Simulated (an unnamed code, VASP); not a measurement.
Two plane-wave programs on CuI

```
Cu I
1.0
     0.00000    3.04500    3.04500
     3.04500    0.00000    3.04500
     3.04500    3.04500    0.00000
Cu I
1 1
Direct
  0.00000 0.00000 0.00000
  0.25000 0.25000 0.25000
```

Alike in both runs: task single point; functional HSE06; k mesh 6 × 6 × 6; occupations fermi-dirac, width 0.02 eV; no spin polarisation.

|  | VASP | unnamed code |
| --- | --- | --- |
| version | VASP 6.6.1 | unnamed-code development build |
| potentials or method | VASP PAW PBE potentials, release 64 (Cu, I), cutoff 520 eV | plane waves, PAW datasets (generated hard set |
| valence electrons in the cell | 18 | 36 |

```tsv
	VASP	unnamed code	unnamed code less VASP
gap on the k mesh at the Fermi level (eV)	2.55	2.60	+0.050
```

VASP's potentials hold 18 valence electrons a cell and the unnamed code's 36, so a difference there can come from the potentials and not from the codes.

Spin-orbit coupling is off throughout.

The command was `mpirun -np 1 vasp_std > vasp.out`.
